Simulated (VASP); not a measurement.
GaP, 4 atoms in the cell. The structure is trigonal, space group R-3m (No. 166). The conventional cell has a = 3.643 Å, b = 3.643 Å, c = 19.617 Å, α = 90.00°, β = 90.00°, γ = 120.00°. Within 3.0 Å of Ga (site symmetry 3m) lie 3 P at 2.28 Å and 1 Ga at 2.53 Å. P (site symmetry 3m) has 1 P at 2.26 Å and 3 Ga at 2.28 Å within 3.0 Å. 

```yaml
Program: VASP 6.6.1
Task: single point
Functional: PBE
Potentials_or_basis: VASP PAW PBE potentials, release 64 (Ga_d, P)
Cutoff: 520 eV
k_mesh: 9 × 9 × 9
Occupations: gaussian, width 0.05 eV
Spin: no spin polarisation
Dipole_correction: no
Further_INCAR_settings: ALGO = Normal; EDIFF = 1e-06; NBANDS = 26
```

Potentials or basis: VASP PAW PBE potentials, release 64 (Ga_d, P).

Launch:

```console
$ cat potpaw_PBE.64/Ga_d/POTCAR potpaw_PBE.64/P/POTCAR > POTCAR
$ mpirun -np 1 vasp_std > vasp.out
```

Hardware: 1 thread of AMD EPYC 9R45 96-Core Processor (Zen 5), with other jobs on the host.

Task: How long does it take, and how much memory?

Result: It took 6.1 min on 1 thread of AMD EPYC 9R45 96-Core Processor (Zen 5) (shared host), peak memory 0.44 GiB. Counts: scf iterations 13, k points 85.
